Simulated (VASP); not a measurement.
Here is a VASP 6.6.1 calculation.

INCAR

```
PREC = Accurate ; ENCUT = 520
EDIFF = 1E-6 ; ISMEAR = -1
SIGMA = 0.01 ; LREAL = Auto
LASPH = True ; NELM = 200
ALGO = Normal ; ISIF = 2
LWAVE = False ; LCHARG = True
ISPIN = 2 ; MAGMOM = 0 0 0 0 0.01 0 0 0 0.01 0 0 0 0.03 0.07 0 0.02 0 0 0 0 0 0 0.01 0 0 0 0 0 0.01 0 0.01 0 0 0 0.02 0.13 0 0 0 0 0.06
LORBIT = 11 ; NUPDOWN = 1.0
LMAXMIX = 6 ; GGA = PE
LELF = True ; LVHAR = True
NBANDS = 190 ; GGA_COMPAT = False
ISYM = -1
```

KPOINTS

```
explicit points
1
Reciprocal
  0.25000000   0.25000000   0.25000000 1
```

The input POSCAR:

```
La16HO24
1.0
    7.8811453700     -0.0000000600      0.0000000000
   -3.9405726400      6.8252721300      0.0000000000
    0.0000000000      0.0000000000     12.3757188400
La O H
16 24 1
Direct
    0.3247094165      0.1599947956      0.3721086475
    0.1601427898      0.3304934905      0.1244347112
    0.3373623376      0.1658288488      0.8775850632
    0.1711386166      0.3324515077      0.6233792234
    0.3322134791      0.6644069179      0.3768242524
    0.1596222756      0.8312084707      0.1243948752
    0.3370262149      0.6651671807      0.8743572103
    0.1710138705      0.8400756631      0.6237278093
    0.8446926555      0.1835080019      0.3787897948
    0.6659672273      0.3323609662      0.1217392718
    0.8362499845      0.1652398657      0.8726987207
    0.6615582668      0.3315281789      0.6223816248
    0.8441148108      0.6560778772      0.3781461958
    0.6664141914      0.8338247811      0.1126161654
    0.8360911782      0.6643915384      0.8730452057
    0.6678526390      0.8346423310      0.6209850999
    0.3361679651      0.1665069170      0.1712411236
    0.1730337415      0.3441342654      0.3214599533
   -0.0075865230     -0.0047060395     -0.0018964555
    0.3368732848      0.1665319710      0.6803773671
    0.1682499113      0.3330589560      0.8220921250
    0.0142366084      0.0063355717      0.5036630260
    0.3394817821      0.6673401344      0.1742489489
    0.1714814518      0.8267522383      0.3213476366
    0.0008902624      0.4988407693     -0.0013691326
    0.3351031145      0.6652320865      0.6739307920
    0.1684350373      0.8355227310      0.8225282209
    0.0024335949      0.4990902832      0.4881381096
    0.8275037893      0.1658080481      0.1772049792
    0.6635350053      0.3313045981      0.3239161338
    0.5073523845     -0.0034845452     -0.0055542632
    0.8373111448      0.1682623093      0.6723835688
    0.6669463811      0.3332869367      0.8214234770
    0.4987384832      0.0015067575      0.5019377929
    0.8276834722      0.6566456200      0.1765012625
    0.6659356301      0.8315439930      0.3280409043
    0.5063588458      0.5081352017     -0.0059203026
    0.8376426606      0.6641660529      0.6727439519
    0.6688341335      0.8342574379      0.8178347562
    0.4990227684      0.4945347183      0.5022719957
   -0.1913265337     -0.0970717356      0.2954756849
```

Potentials or basis: VASP PAW PBE potentials, release 64 (La, O, H).

Launch:

```bash
$ cat potpaw_PBE.64/La/POTCAR potpaw_PBE.64/O/POTCAR potpaw_PBE.64/H/POTCAR > POTCAR
$ mpirun -np 1 vasp_std > vasp.out
```

Task: Estimate the largest force.

Result: 0.263 eV/Å.

Task: Predict the pressure.

Result: 0.4 GPa.

Stress tensor (GPa, compression positive):
```
0.03 0.03 0.28
0.03 0.80 0.01
0.28 0.01 0.38
```

Caveat: the total moment is fixed, so each spin has its own Fermi level and the state may be an excited one.

The PBE single point behind this (41 atoms in its input) took 34 min of wall time on one MPI rank of Intel Xeon Platinum 8488C (Sapphire Rapids). The host was shared with other jobs.
